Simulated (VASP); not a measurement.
# MoSe2 in VASP: further runs

The runs below take MoSe2 through single point, relaxation of the atoms, with PBEsol.

All numbers are computed with VASP 6.6.1; they aren't measurements. Logs are shortened: lines on timing, memory, paths and dates and some standing lists are left out, and cuts for length are marked.

## Step 1: The cell of the first run

The cell holds a slab with vacuum, 3 atoms: a = 3.202 Å, b = 3.202 Å, c = 18.000 Å, α = 90.00°, β = 90.00°, γ = 120.00°.

## Step 2: Single point, PBEsol

INCAR

```
ALGO     = Normal         # electronic algorithm
EDIFF    = 1E-6           # SCF threshold, eV
ENCUT    = 400            # plane-wave cutoff, eV
GGA      = PS             # functional
GGA_COMPAT= F            
ISIF     = 2              # what is computed and relaxed
ISMEAR   = -1             # smearing method
LASPH    = T              # aspherical terms in the spheres
LCHARG   = F              # write CHGCAR
LREAL    = F              # projectors in reciprocal space
LWAVE    = F              # write WAVECAR
NBANDS   = 20             # bands
NELM     = 120            # most SCF steps
NELMDL   = -8           
PREC     = Accurate       # precision mode
SIGMA    = 0.05           # smearing width, eV
```

KPOINTS

```
k-points
0
Gamma
  9 9 1
```

POSCAR

```
MoSe2
1.0
    3.2021487802     -0.0000002887      0.0000000000
   -1.6010741401      2.7731423347      0.0000000000
    0.0000000000      0.0000000000     18.0000000000
Mo Se
1 2
Direct
    0.3333330000      0.6666670000      0.5000000000
    0.6666670000      0.3333330000      0.5937240000
    0.6666670000      0.3333330000      0.4062760000
```

Potentials or basis: VASP PAW PBE potentials, release 64 (Mo_sv, Se).

The run is started by

```console
cat potpaw_PBE.64/Mo_sv/POTCAR potpaw_PBE.64/Se/POTCAR > POTCAR
mpirun -np 1 vasp_std > vasp.out
```

OUTCAR:

```text
EDIFF = 1E-6
   ENCUT = 400
   GGA = PS
   ISIF = 2
   ISMEAR = -1
   LASPH = T
   LREAL = F
   NELM = 120
   NELMDL = -8
   PREC = Accurate

 ion  position               nearest neighbor table
   1  0.333  0.667  0.500-   2 2.50   3 2.50   2 2.50   3 2.50   2 2.50   3 2.50
   2  0.667  0.333  0.594-   1 2.50   1 2.50   1 2.50
   3  0.667  0.333  0.406-   1 2.50   1 2.50   1 2.50

  LATTYP: Found a hexagonal cell.
 ALAT       =     3.2021487802
 C/A-ratio  =     5.6212253819

  Lattice vectors:

 A1 = (   3.2021487802,  -0.0000002887,   0.0000000000)
 A2 = (  -1.6010741401,   2.7731423347,   0.0000000000)
 A3 = (   0.0000000000,   0.0000000000,  18.0000000000)

Analysis of symmetry for initial positions (statically):
=====================================================================
 Subroutine PRICEL returns:
 Original cell was already a primitive cell.

 Routine SETGRP: Setting up the symmetry group for a
 hexagonal supercell.

 Subroutine GETGRP returns: Found 12 space group operations
 (whereof 12 operations were pure point group operations)
 out of a pool of 24 trial point group operations.

The static configuration has the point symmetry D_3h.

Analysis of symmetry for dynamics (positions and initial velocities):
=====================================================================
 Subroutine PRICEL returns:
 Original cell was already a primitive cell.

 Routine SETGRP: Setting up the symmetry group for a
 hexagonal supercell.

 Subroutine GETGRP returns: Found 12 space group operations
 (whereof 12 operations were pure point group operations)
 out of a pool of 24 trial point group operations.

The dynamic configuration has the point symmetry D_3h.

 Subroutine INISYM returns: Found 12 space group operations
 (whereof 12 operations are pure point group operations),
 and found     1 'primitive' translations

----------------------------------------------------------------------------------------

                                     Primitive cell

  volume of cell :     159.8402

  direct lattice vectors                    reciprocal lattice vectors
     3.202148780 -0.000000289  0.000000000     0.312290315  0.180300860  0.000000000
    -1.601074140  2.773142335  0.000000000     0.000000033  0.360601776  0.000000000
     0.000000000  0.000000000 18.000000000     0.000000000  0.000000000  0.055555556

  length of vectors
     3.202148780  3.202148780 18.000000000     0.360601776  0.360601776  0.055555556

  position of ions in fractional coordinates (direct lattice)
     0.333333000  0.666667000  0.500000000
     0.666667000  0.333333000  0.593724000
     0.666667000  0.333333000  0.406276000

  ion indices of the primitive-cell ions
   primitive index   ion index
                 1           1
                 2           2
                 3           3

----------------------------------------------------------------------------------------

 KPOINTS: k-points

Automatic generation of k-mesh.
 Grid dimensions read from file:
 generate k-points for:    9    9    1

 Generating k-lattice:

  Cartesian coordinates                     Fractional coordinates (reciprocal lattice)
     0.034698924  0.020033429  0.000000000     0.111111111 -0.000000000  0.000000000
     0.000000004  0.040066864  0.000000000     0.000000000  0.111111111  0.000000000
     0.000000000  0.000000000  0.055555556     0.000000000  0.000000000  1.000000000

  Length of vectors
     0.040066864  0.040066864  0.055555556

  Shift w.r.t. Gamma in fractional coordinates (k-lattice)
     0.000000000  0.000000000  0.000000000

 Subroutine IBZKPT returns following result:
 ===========================================

 Found     12 irreducible k-points:

 Following reciprocal coordinates:
            Coordinates               Weight
  0.000000  0.000000  0.000000      1.000000
  0.111111  0.000000  0.000000      6.000000
  0.222222  0.000000  0.000000      6.000000
  0.333333  0.000000  0.000000      6.000000
  0.444444  0.000000  0.000000      6.000000
  0.111111  0.111111  0.000000      6.000000
  0.222222  0.111111  0.000000     12.000000
  0.333333  0.111111  0.000000     12.000000
  0.444444  0.111111  0.000000      6.000000
  0.222222  0.222222  0.000000      6.000000
  0.333333  0.222222  0.000000     12.000000
  0.333333  0.333333  0.000000      2.000000
   k-points           NKPTS =     12   k-points in BZ     NKDIM =     12   number of bands    NBANDS=     20
   number of dos      NEDOS =    301   number of ions     NIONS =      3
   total plane-waves  NPLWV =  69120
   dimension x,y,z NGX =    24 NGY =   24 NGZ =  120
   dimension x,y,z NGXF=    48 NGYF=   48 NGZF=  240
   ions per type =               1   2
   NGX,Y,Z   is equivalent  to a cutoff of  12.46, 12.46, 11.08 a.u.
   NGXF,Y,Z  is equivalent  to a cutoff of  24.92, 24.92, 22.17 a.u.
 SYSTEM =  unknown system
   PREC   = accura    normal or accurate (medium, high low for compatibility)
   ISTART =      0    job   : 0-new  1-cont  2-samecut
   ICHARG =      2    charge: 1-file 2-atom 10-const
   ISPIN  =      1    spin polarized calculation?
   LNONCOLLINEAR =      F non collinear calculations
   LSORBIT =      F    spin-orbit coupling
   LASPH  =      T    aspherical Exc in radial PAW
   ENCUT  =  400.0 eV  29.40 Ry    5.42 a.u.   5.22  5.22 29.35*2*pi/ulx,y,z
   NELM   =    120;   NELMIN=  2; NELMDL= -8     # of ELM steps
   EDIFF  = 0.1E-05   stopping-criterion for ELM
   LREAL  =      F    real-space projection
   EDIFFG = 0.1E-04   stopping-criterion for IOM
   NSW    =      0    number of steps for IOM
   IBRION =     -1    ionic relax: 0-MD 1-quasi-New 2-CG
   NFREE  =      0    steps in history (QN), initial steepest desc. (CG)
   ISIF   =      2    stress and relaxation
   ISYM   =      2    0-nonsym 1-usesym 2-fastsym
   POTIM  = 0.5000    time-step for ionic-motion
   TEBEG  =    0.0;   TEEND  =   0.0 temperature during run
   PSTRESS=    0.0 pullay stress
   NELECT =      26.0000    total number of electrons
   NUPDOWN=      -1.0000    fix difference up-down
   EMIN   =  10.00;   EMAX   =-10.00  energy-range for DOS
   EFERMI =   0.00;   METHOD = LEGACY
   ISMEAR =    -1;   SIGMA  =   0.05  broadening in eV -4-tet -1-fermi 0-gaus
   EFERMI_NEDOS =   21; number of points for ismear=-14 and -15
   IALGO  =     38    algorithm
   IMIX   =      4    mixing-type and parameters
     AMIX     =   0.40;   BMIX     =  1.00
     AMIX_MAG =   1.60;   BMIX_MAG =  1.00
  volume/ion in A,a.u.               =      53.28       359.55
  Fermi-wavevector in a.u.,A,eV,Ry     =   0.893656  1.688766 10.865908  0.798622
  Thomas-Fermi vector in A             =   2.015762
   LORBIT       =      0    0 simple, 1 ext, 2 COOP (PROOUT), +10 PAW based schemes
   GGA     = PS    functional components
   LHFCALC =     F    Hartree Fock is set to
   AEXX    =    0.0000 exact exchange contribution
   IVDW    =     0    specifies the selected vdW correction
   LEPSILON=     F    determine dielectric tensor
   LRPA    =     F    only Hartree local field effects (RPA)
 non-spin polarized calculation
  energy-cutoff  :      400.00
  volume of cell :      159.84
 maximum number of plane-waves:      2917
 NGX is ok and might be reduce to    24
   NGX = 11   NGY = 11   NGZ = 59

 number of electron      26.0000001 magnetization

 Free energy of the ion-electron system (eV)
  ---------------------------------------------------
  ext. energy  EPLUGINS =         0.00000000
  ---------------------------------------------------
  free energy    TOTEN  =       -21.55083972 eV

  energy without entropy =      -21.55083969  energy(sigma->0) =      -21.55083971

 E-fermi :  -0.2694     XC(G=0):  -4.5547

 val. band max:       -1.0177483250   @ k =   0.3333   0.3333   0.0000
 cond. band min:       0.5670838932   @ k =   0.2222   0.1111   0.0000
 fundamental gap:      1.5848322182
 Fermi energy:        -0.2694199401

 k-point     1 :       0.0000    0.0000    0.0000
  band No.  band energies     occupation
      1     -61.6542      2.00000
      2     -35.9178      2.00000
      3     -35.6210      2.00000
      4     -35.6210      2.00000
      5     -15.6003      2.00000
      6     -14.5747      2.00000
[... 12 lines left out ...]
     19       4.0402      0.00000
     20       4.8086      0.00000

 k-point     2 :       0.1111    0.0000    0.0000
  band No.  band energies     occupation
      1     -61.6501      2.00000
      2     -35.9090      2.00000
      3     -35.6635      2.00000
      4     -35.6307      2.00000
      5     -15.4087      2.00000
      6     -14.4659      2.00000
[... 12 lines left out ...]
     19       4.2934      0.00000
     20       5.1714      0.00000

 k-point     3 :       0.2222    0.0000    0.0000
  band No.  band energies     occupation
      1     -61.6396      2.00000
      2     -35.8864      2.00000
      3     -35.7693      2.00000
      4     -35.6550      2.00000
      5     -14.8777      2.00000
      6     -14.1650      2.00000
[... 12 lines left out ...]
     19       4.9958      0.00000
     20       5.8302      0.00000

 k-point     4 :       0.3333    0.0000    0.0000
  band No.  band energies     occupation
      1     -61.6277      2.00000
      2     -35.8876      2.00000
      3     -35.8607      2.00000
      4     -35.6826      2.00000
      5     -14.1561      2.00000
      6     -13.7648      2.00000
[... 153 lines left out ...]
 k-point    11 :       0.3333    0.2222    0.0000
  band No.  band energies     occupation
      1     -61.6164      2.00000
      2     -35.9214      2.00000
      3     -35.8365      2.00000
      4     -35.7859      2.00000
      5     -13.3286      2.00000
      6     -13.2950      2.00000
[... 12 lines left out ...]
     19       7.0044      0.00000
     20       7.4476      0.00000

 k-point    12 :       0.3333    0.3333    0.0000
  band No.  band energies     occupation
      1     -61.6144      2.00000
      2     -35.8860      2.00000
      3     -35.8471      2.00000
      4     -35.8321      2.00000
      5     -13.1924      2.00000
      6     -13.1612      2.00000
[... 12 lines left out ...]
     19       5.7991      0.00000
     20       7.9721      0.00000

------------------------ aborting loop because EDIFF is reached ----------------------------------------

  FORCE on cell =-STRESS in cart. coord.  units (eV):
  Direction    XX          YY          ZZ          XY          YZ          ZX
  --------------------------------------------------------------------------------------
  -------------------------------------------------------------------------------------
  Total        1.7657423      1.7657423      0.0902394     -0.0000000     -0.0000000      0.0000000
  in kB       17.6991234     17.6991234      0.9045251     -0.0000000     -0.0000000      0.0000000
  external PRESSURE =      12.1009239 kB  Pullay stress =       0.0000000 kB

 VOLUME and BASIS-vectors are now :
 -----------------------------------------------------------------------------
  energy-cutoff  :      400.00
  volume of cell :      159.84
      direct lattice vectors                 reciprocal lattice vectors
     3.202148780 -0.000000289  0.000000000     0.312290315  0.180300860  0.000000000
    -1.601074140  2.773142335  0.000000000     0.000000033  0.360601776  0.000000000
     0.000000000  0.000000000 18.000000000     0.000000000  0.000000000  0.055555556

 POSITION                                       TOTAL-FORCE (eV/Angst)
 -----------------------------------------------------------------------------------
     -0.00000      1.84876      9.00000         0.000000      0.000000      0.000000
      1.60108      0.92438     10.68703        -0.000000     -0.000000      0.060760
      1.60108      0.92438      7.31297        -0.000000     -0.000000     -0.060760
 -----------------------------------------------------------------------------------
    total drift:                                0.001939     -0.001120      0.000000

  FREE ENERGIE OF THE ION-ELECTRON SYSTEM (eV)
  ---------------------------------------------------
  free  energy   TOTEN  =       -21.5508397229 eV

  energy  without entropy=      -21.5508396944  energy(sigma->0) =      -21.55083971
```

Run time: 46 s. Hardware: 1 thread of Intel Xeon (Emerald Rapids), shared host; peak memory 0.24 GiB.

What came out:

* Free energy: -21.5508 eV
* Largest force: 0.061 eV/Å
* Band gap on the k mesh: 1.58 eV (least direct gap 1.81 eV)

Forces on the atoms (eV/Å):
```
Mo   0.000  0.000  0.000
Se   0.000  0.000  0.061
Se   0.000  0.000 -0.061
```

Levels at points of the mesh, in eV from the valence-band top:
```csv
k point,band 9,band 10,band 11,band 12,band 13,band 14,band 15,band 16,band 17,band 18
"(0.00, 0.00, 0.00)",-2.03,-2.03,-0.96,-0.96,-0.61,3.18,3.18,3.41,3.41,4.70
```

Caveat: there is no dipole correction, which matters where the two faces differ; the PAW data sets were made with another functional, which shifts forces and pressure a little.

## Step 3: Relaxation of the atoms, PBEsol

INCAR

```
PREC = Accurate ; ENCUT = 450
EDIFF = 1E-7 ; ISMEAR = -1
SIGMA = 0.05 ; LREAL = False
LASPH = True ; NELM = 120
ALGO = Normal ; ISIF = 2
LWAVE = False ; LCHARG = False
GGA = PS ; IBRION = 2
NSW = 100 ; EDIFFG = -0.03
GGA_COMPAT = False ; NELMIN = 4
NELMDL = -8
```

KPOINTS

```
regular mesh
0
Gamma
  9 9 1
```

POSCAR

```
MoSe2
1.0
    3.2021490000      0.0000000000      0.0000000000
   -1.6010740000      2.7731420000      0.0000000000
    0.0000000000      0.0000000000     18.0000000000
Mo Se
1 2
Direct
    0.3333330000      0.6666670000      0.5000000000
    0.6666670000      0.3333330000      0.5923950000
    0.6666670000      0.3333330000      0.4076050000
```

Potentials or basis: VASP PAW PBE potentials, release 64 (Mo_sv, Se).

The run is started by

```console
cat potpaw_PBE.64/Mo_sv/POTCAR potpaw_PBE.64/Se/POTCAR > POTCAR
mpirun -np 1 vasp_std > vasp.out
```

It used 90 s of CPU time on 1 thread of Intel(R) Xeon(R) Processor (Emerald Rapids), on a shared host.

The run converged. Its results:

```yaml
Free_energy: -21.5526 eV
Energy_gained_by_relaxing: 4.4 meV/atom
Ionic_steps: 3
Band_gap_on_the_k_mesh: 1.57 eV (least direct gap 1.81 eV)
```

Step by step:
```csv
step,energy change (eV),largest force (eV/Å),pressure (GPa)
1,0.0000,0.4865,2.12
2,-0.0129,0.0665,1.30
3,-0.0131,0.0004,1.17
```

Final structure:
```
Mo Se
1.0
     3.20215    0.00000    0.00000
    -1.60107    2.77314    0.00000
     0.00000    0.00000   18.00000
Mo Se
1 2
Direct
  0.33333 0.66667 0.50000
  0.66667 0.33333 0.59392
  0.66667 0.33333 0.40608
```

Levels at points of the mesh, in eV from the valence-band top:
| k point | band 9 | band 10 | band 11 | band 12 | band 13 | band 14 | band 15 | band 16 | band 17 |
| --- | --- | --- | --- | --- | --- | --- | --- | --- | --- |
| (0.00, 0.00, 0.00) | -2.02 | -2.02 | -0.95 | -0.95 | -0.62 | 3.17 | 3.17 | 3.39 | 3.39 |

Caveat: there is no dipole correction, which matters where the two faces differ; the PAW data sets were made with another functional, which shifts forces and pressure a little.
